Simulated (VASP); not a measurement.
# Mg5NiS6 in VASP: a series of runs, part 3 of 3

VASP 6.6.1. The steps go on from the part before.

### 4 Single point, PBE

INCAR

```
SYSTEM = Mg5NiS6
PREC = Accurate ; ENCUT = 520
EDIFF = 1E-7 ; ISMEAR = 0
SIGMA = 0.2 ; LREAL = .FALSE.
LASPH = .TRUE. ; NELM = 100
ALGO = Normal ; ISIF = 2
LWAVE = .FALSE. ; LCHARG = .TRUE.
GGA = PE ; LELF = .TRUE.
LVHAR = .TRUE. ; NBANDS = 40
```

KPOINTS

```
Automatic mesh
0
G
  6 6 2
  0 0 0
```

POSCAR

```
Mg5NiS6
1.0
    3.6567428661     -0.0000710691      0.0000503028
   -0.0000653643      3.6561476783      0.0000810126
    0.0003684786      0.0001442919     15.3599889607
Mg Ni S
5 1 6
Direct
   -0.0008211835      0.0007433477      0.6593804578
    0.4998449173      0.4999419105      0.8279928740
    0.0001356590      0.0000879992      0.0000226613
    0.5002720784      0.5001308419      0.1720311758
    0.0000992422     -0.0003252319      0.3406200834
    0.4997971314      0.5001068792      0.4999757742
   -0.0000925711     -0.0000442981      0.8289217149
    0.5001020984      0.5000585899      0.0000100341
    0.0002181470      0.0000623787      0.1710789241
    0.5003467279      0.4995025797      0.3465222142
    0.0006071902     -0.0006555192      0.4999786341
    0.4994905628      0.5003905226      0.6534654521
```

Potentials or basis: VASP PAW PBE potentials, release 64 (Mg, Ni, S).

The run is started by

```sh
$ cat potpaw_PBE.64/Mg/POTCAR potpaw_PBE.64/Ni/POTCAR potpaw_PBE.64/S/POTCAR > POTCAR
$ mpirun -np 1 vasp_std > vasp.out
```

OUTCAR:

```text
SYSTEM = Mg5NiS6
   PREC = Accurate
   ENCUT = 520
   EDIFF = 1E-7
   ISMEAR = 0
   LREAL = .FALSE.
   LASPH = .TRUE.
   NELM = 100
   ISIF = 2
   GGA = PE

 ion  position               nearest neighbor table
   1  0.999  0.001  0.659-  11 2.45  12 2.59  12 2.59  12 2.59  12 2.59   7 2.60   2 3.66
   2  0.500  0.500  0.828-   7 2.59   7 2.59   7 2.59   7 2.59   8 2.64  12 2.68   1 3.66
   3  0.000  0.000  0.000-   8 2.59   8 2.59   8 2.59   8 2.59   9 2.63   7 2.63
   4  0.500  0.500  0.172-   9 2.59   9 2.59   9 2.59   9 2.59   8 2.64  10 2.68
   5  0.000  1.000  0.341-  11 2.45  10 2.59  10 2.59  10 2.59  10 2.59   9 2.60
   6  0.500  0.500  0.500-  10 2.36  12 2.36  11 2.58  11 2.59  11 2.59  11 2.59
   7  1.000  1.000  0.829-   2 2.59   2 2.59   2 2.59   2 2.59   1 2.60   3 2.63
   8  0.500  0.500  0.000-   3 2.59   3 2.59   3 2.59   3 2.59   2 2.64   4 2.64
   9  0.000  0.000  0.171-   4 2.59   4 2.59   4 2.59   4 2.59   5 2.60   3 2.63
  10  0.500  0.500  0.347-   6 2.36   5 2.59   5 2.59   5 2.59   5 2.59   4 2.68
  11  0.001  0.999  0.500-   5 2.45   1 2.45   6 2.58   6 2.59   6 2.59   6 2.59
  12  0.499  0.500  0.653-   6 2.36   1 2.59   1 2.59   1 2.59   1 2.59   2 2.68

  LATTYP: Found a base centered monoclinic cell.
 ALAT       =    61.6569154872
 B/A-ratio  =     0.0838687914
 C/A-ratio  =     0.2491202949
 COS(beta)  =    -0.9964770699

  Lattice vectors:

 A1 = (   3.6560059089,  -0.0003596529, -30.7199276186)
 A2 = (  -0.0008023215,   3.6558590945, -30.7198969088)
 A3 = (   0.0003684786,   0.0001442919,  15.3599889607)

Analysis of symmetry for initial positions (statically):
=====================================================================
 Subroutine PRICEL returns:
 Original cell was already a primitive cell.

 Routine SETGRP: Setting up the symmetry group for a
 base centered monoclinic supercell.

 Subroutine GETGRP returns: Found  1 space group operations
 (whereof  1 operations were pure point group operations)
 out of a pool of  4 trial point group operations.

The static configuration has the point symmetry C_1 .

Analysis of symmetry for dynamics (positions and initial velocities):
=====================================================================
 Subroutine PRICEL returns:
 Original cell was already a primitive cell.

 Routine SETGRP: Setting up the symmetry group for a
 base centered monoclinic supercell.

 Subroutine GETGRP returns: Found  1 space group operations
 (whereof  1 operations were pure point group operations)
 out of a pool of  4 trial point group operations.

The dynamic configuration has the point symmetry C_1 .

 Subroutine INISYM returns: Found  1 space group operations
 (whereof  1 operations are pure point group operations),
 and found     1 'primitive' translations

----------------------------------------------------------------------------------------

                                     Primitive cell

  volume of cell :     205.3568

  direct lattice vectors                    reciprocal lattice vectors
     3.656742866 -0.000071069  0.000050303     0.273467410  0.000004889 -0.000006560
    -0.000065364  3.656147678  0.000081013     0.000005316  0.273511928 -0.000002570
     0.000368479  0.000144292 15.359988961    -0.000000896 -0.000001443  0.065104213

  length of vectors
     3.656742867  3.656147680 15.359988966     0.273467410  0.273511928  0.065104214
[... 106 lines left out ...]
   dimension x,y,z NGXF=    56 NGYF=   56 NGZF=  240
   ions per type =               5   1   6
   NGX,Y,Z   is equivalent  to a cutoff of  12.73, 12.73, 12.99 a.u.
   NGXF,Y,Z  is equivalent  to a cutoff of  25.46, 25.46, 25.98 a.u.
 SYSTEM =  Mg5NiS6
   PREC   = accura    normal or accurate (medium, high low for compatibility)
   ISTART =      0    job   : 0-new  1-cont  2-samecut
   ICHARG =      2    charge: 1-file 2-atom 10-const
   ISPIN  =      1    spin polarized calculation?
   LNONCOLLINEAR =      F non collinear calculations
   LSORBIT =      F    spin-orbit coupling
   LASPH  =      T    aspherical Exc in radial PAW
   ENCUT  =  520.0 eV  38.22 Ry    6.18 a.u.   6.80  6.80 28.56*2*pi/ulx,y,z
   NELM   =    100;   NELMIN=  2; NELMDL= -5     # of ELM steps
   EDIFF  = 0.1E-06   stopping-criterion for ELM
   LREAL  =      F    real-space projection
   EDIFFG = 0.1E-05   stopping-criterion for IOM
   NSW    =      0    number of steps for IOM
   IBRION =     -1    ionic relax: 0-MD 1-quasi-New 2-CG
   NFREE  =      0    steps in history (QN), initial steepest desc. (CG)
   ISIF   =      2    stress and relaxation
   ISYM   =      2    0-nonsym 1-usesym 2-fastsym
   POTIM  = 0.5000    time-step for ionic-motion
   TEBEG  =    0.0;   TEEND  =   0.0 temperature during run
   PSTRESS=    0.0 pullay stress
   NELECT =      56.0000    total number of electrons
   NUPDOWN=      -1.0000    fix difference up-down
   EMIN   =  10.00;   EMAX   =-10.00  energy-range for DOS
   EFERMI =   0.00;   METHOD = LEGACY
   ISMEAR =     0;   SIGMA  =   0.20  broadening in eV -4-tet -1-fermi 0-gaus
   EFERMI_NEDOS =   21; number of points for ismear=-14 and -15
   IALGO  =     38    algorithm
   IMIX   =      4    mixing-type and parameters
     AMIX     =   0.40;   BMIX     =  1.00
     AMIX_MAG =   1.60;   BMIX_MAG =  1.00
  volume/ion in A,a.u.               =      17.11       115.48
  Fermi-wavevector in a.u.,A,eV,Ry     =   1.061617  2.006165 15.334180  1.127030
  Thomas-Fermi vector in A             =   2.197039
   LORBIT       =      0    0 simple, 1 ext, 2 COOP (PROOUT), +10 PAW based schemes
   GGA     = PE    functional components
   LHFCALC =     F    Hartree Fock is set to
   AEXX    =    0.0000 exact exchange contribution
   IVDW    =     0    specifies the selected vdW correction
   LEPSILON=     F    determine dielectric tensor
   LRPA    =     F    only Hartree local field effects (RPA)
 non-spin polarized calculation
 Gauss-broadening in eV      SIGMA  =   0.20
  energy-cutoff  :      520.00
  volume of cell :      205.36
 maximum number of plane-waves:      5588
   NGX = 13   NGY = 13   NGZ = 57

 number of electron      56.0000011 magnetization

 Free energy of the ion-electron system (eV)
  ---------------------------------------------------
  ext. energy  EPLUGINS =         0.00000000
  ---------------------------------------------------
  free energy    TOTEN  =       -51.98913520 eV

  energy without entropy =      -51.95646496  energy(sigma->0) =      -51.97280008

 E-fermi :   5.5221     XC(G=0):  -9.9336

 val. band max:        5.5033789608   @ k =  -0.0000   0.1667   0.5000
 cond. band min:       5.5863136171   @ k =  -0.3333   0.3333   0.5000
 fundamental gap:      0.0829346563
 Fermi energy:         5.5221205739

 k-point     1 :       0.0000    0.0000    0.0000
  band No.  band energies     occupation
      1      -8.7889      2.00000
      2      -8.4135      2.00000
      3      -8.4030      2.00000
      4      -7.6014      2.00000
      5      -7.5416      2.00000
      6      -6.8580      2.00000
[... 1021 lines left out ...]
     39      10.7902      0.00000
     40      10.9508      0.00000

 [... further k-points ...]

------------------------ aborting loop because EDIFF is reached ----------------------------------------

  FORCE on cell =-STRESS in cart. coord.  units (eV):
  Direction    XX          YY          ZZ          XY          YZ          ZX
  --------------------------------------------------------------------------------------
  -------------------------------------------------------------------------------------
  Total       -0.3234287     -0.3013014     -0.3128968      0.0022667     -0.0002777     -0.0042438
  in kB       -2.5233654     -2.3507298     -2.4411958      0.0176843     -0.0021669     -0.0331098
  external PRESSURE =      -2.4384303 kB  Pullay stress =       0.0000000 kB

 VOLUME and BASIS-vectors are now :
 -----------------------------------------------------------------------------
  energy-cutoff  :      520.00
  volume of cell :      205.36
      direct lattice vectors                 reciprocal lattice vectors
     3.656742866 -0.000071069  0.000050303     0.273467410  0.000004889 -0.000006560
    -0.000065364  3.656147678  0.000081013     0.000005316  0.273511928 -0.000002570
     0.000368479  0.000144292 15.359988961    -0.000000896 -0.000001443  0.065104213

 POSITION                                       TOTAL-FORCE (eV/Angst)
 -----------------------------------------------------------------------------------
      3.65398      0.00274     10.12813         0.003114     -0.003542     -0.002465
      1.82808      1.82795     12.71803         0.000714      0.000640     -0.022641
      0.00050      0.00032      0.00035        -0.000610     -0.000407     -0.001131
      1.82940      1.82854      2.64246        -0.000951     -0.001148      0.021936
      0.00042      3.65501      5.23200         0.002082     -0.000894      0.000082
      1.82778      1.82850      7.67969         0.001914     -0.001690      0.001824
      3.65664      3.65603     12.73236        -0.000690      0.000968      0.013981
      1.82871      1.82825      0.00022        -0.000062      0.000043     -0.000176
      0.00086      0.00025      2.62777         0.000233     -0.000453     -0.012861
      1.82973      1.82627      5.32264        -0.002989      0.003233     -0.038594
      0.00234      3.65382      7.67975        -0.003456      0.003256      0.002812
      1.82672      1.82956     10.03729         0.000702     -0.000006      0.037233
 -----------------------------------------------------------------------------------
    total drift:                                0.000005      0.000002      0.000015

  FREE ENERGIE OF THE ION-ELECTRON SYSTEM (eV)
  ---------------------------------------------------
  free  energy   TOTEN  =       -51.9891352045 eV

  energy  without entropy=      -51.9564649606  energy(sigma->0) =      -51.97280008
```

It took 13 min on 1 thread of Oxide Virtual Turin-like, shared host; peak memory 0.42 GiB.

What came out:

| Quantity | Value |
| --- | --- |
| Free energy | -51.9891 eV |
| Pressure | -0.2 GPa |
| Largest force | 0.039 eV/Å |
| Band gap on the k mesh | zero (bands 28 and 29 overlap by 1.40 eV) |

Forces in eV/Å, atoms in the order of the input:
```
Mg   0.003 -0.004 -0.002
Mg   0.001  0.001 -0.023
Mg  -0.001  0.000 -0.001
Mg  -0.001 -0.001  0.022
Mg   0.002 -0.001  0.000
Ni   0.002 -0.002  0.002
S   -0.001  0.001  0.014
S    0.000  0.000  0.000
S    0.000  0.000 -0.013
S   -0.003  0.003 -0.039
S   -0.003  0.003  0.003
S    0.001  0.000  0.037
```

Caveat: the run has no spin polarisation. With open d or f shells a metallic result of PBE can be an artefact of self-interaction; +U or a hybrid may open a gap.

### 5 Single point, PBE, collinear spin, ferromagnetic start

INCAR

```
PREC     = Accurate       # precision mode
ENCUT    = 520            # plane-wave cutoff, eV
EDIFF    = 1E-6           # SCF threshold, eV
ISMEAR   = 0              # smearing method
SIGMA    = 0.1            # smearing width, eV
LREAL    = F              # projectors in reciprocal space
LASPH    = T              # aspherical terms in the spheres
NELM     = 150            # most SCF steps
ALGO     = Normal         # electronic algorithm
ISIF     = 2              # what is computed and relaxed
LWAVE    = F              # write WAVECAR
LCHARG   = T              # write CHGCAR
ISPIN    = 2              # spin polarisation
MAGMOM   = 0 0 0 0 0 2 0 0 0 0 0 0 # initial moments
LORBIT   = 11             # projections on sites
LMAXMIX  = 4              # l up to which the mixer works
GGA      = PE             # functional
LELF     = T              # ELF
LVHAR    = T            
NBANDS   = 44             # bands
```

KPOINTS

```
Automatic mesh
0
Gamma
  6 6 1
```

POSCAR

```
Mg5NiS6
1.0
    3.6573029000      0.0000000000      0.0000000000
    0.0000000000      3.6573029000      0.0000000000
    0.0000000000      0.0000000000     15.3485626000
Mg Ni S
5 1 6
Direct
    0.0000000000      0.0000000000      0.6593200000
    0.5000000000      0.5000000000      0.8276610000
    0.0000000000      0.0000000000      0.0000000000
    0.5000000000      0.5000000000      0.1723390000
    0.0000000000      0.0000000000      0.3406800000
    0.5000000000      0.5000000000      0.5000000000
    0.0000000000      0.0000000000      0.8289310000
    0.5000000000      0.5000000000      0.0000000000
    0.0000000000      0.0000000000      0.1710690000
    0.5000000000      0.5000000000      0.3466370000
    0.0000000000      0.0000000000      0.5000000000
    0.5000000000      0.5000000000      0.6533630000
```

The run is started by

```sh
$ cat potpaw_PBE.64/Mg/POTCAR potpaw_PBE.64/Ni/POTCAR potpaw_PBE.64/S/POTCAR > POTCAR
$ mpirun -np 1 vasp_std > vasp.out
```

Run time: 13 min. Hardware: 1 thread of Oxide Virtual Turin-like, shared host; peak memory 0.4 GiB.

The run converged. Its results:

```yaml
Free_energy: -51.9779 eV
Pressure: -0.2 GPa
Largest_force: 0.039 eV/Å
Band_gap_on_the_k_mesh: zero (filled and empty bands overlap)
Net_moment: 0.00 μB per cell
Valence_electrons_inside_the_program's_atomic_spheres: Mg 0.33, 0.30 (each value once); Ni 8.99; S 3.82, 3.79, 3.70 (each value once)
```

Forces on the atoms (eV/Å):
```
Mg   0.000  0.000  0.019
Mg   0.000  0.000  0.004
Mg   0.000  0.000  0.000
Mg   0.000  0.000 -0.004
Mg   0.000  0.000 -0.019
Ni   0.000  0.000  0.000
S    0.000  0.000 -0.003
S    0.000  0.000  0.000
S    0.000  0.000  0.003
S    0.000  0.000 -0.039
S    0.000  0.000  0.000
S    0.000  0.000  0.039
```

Stress tensor (GPa, compression positive):
```
-0.26  0.00  0.00
 0.00 -0.26  0.00
 0.00  0.00 -0.12
```

Levels at points of the mesh, in eV from the Fermi level:
Spin up:
```
           k point  band 24  band 25  band 26  band 27  band 28  band 29  band 30  band 31  band 32  band 33
(0.00, 0.00, 0.00)    -1.47    -1.19    -1.19    -0.93    -0.93    -0.76     1.28     2.31     2.42     2.58
(0.50, 0.00, 0.00)    -2.03    -1.07    -0.99    -0.88     0.41     0.97     3.34     3.41     3.76     3.78
(0.50, 0.50, 0.00)    -2.86    -1.38    -1.38    -1.08    -1.01    -0.95     1.16     1.42     2.63     3.03
```
Spin down:
```
           k point  band 25  band 26  band 27  band 28  band 29  band 30  band 31  band 32
(0.00, 0.00, 0.00)    -1.19    -1.19    -0.93    -0.93    -0.76     1.28     2.31     2.42
(0.50, 0.00, 0.00)    -1.08    -0.99    -0.88     0.41     0.97     3.34     3.41     3.76
(0.50, 0.50, 0.00)    -1.38    -1.38    -1.08    -1.01    -0.95     1.16     1.42     2.63
```

Caveat: the k points lie up to 0.41 Å⁻¹ apart, too coarse for converged energies and pressures of a metal. With open d or f shells a metallic result of PBE can be an artefact of self-interaction; +U or a hybrid may open a gap.

### 6 Overview

```tsv
cell	k mesh	smearing	gap on the mesh (eV)	pressure (GPa)	largest force (eV/Å)
a = 3.657, b = 3.657, c = 15.349 Å, 12 atoms	6 × 6 × 1	gaussian 0.1 eV	none	-0.2	0.04
a = 3.657, b = 3.657, c = 15.349 Å, 12 atoms	6 × 6 × 2	gaussian 0.2 eV	none	-0.2	0.04
a = 3.657, b = 3.656, c = 15.360 Å, 12 atoms	6 × 6 × 2	gaussian 0.2 eV	none	-0.2	0.04
```

Alike in all rows: task single point; level PBE; potentials or basis VASP PAW PBE potentials, release 64 (Mg, Ni, S); no spin polarisation; cutoff (eV) 520.

Caveats: some runs use coarse meshes; the run has no spin polarisation.

Absolute energies hang on the potentials; compare differences alone.
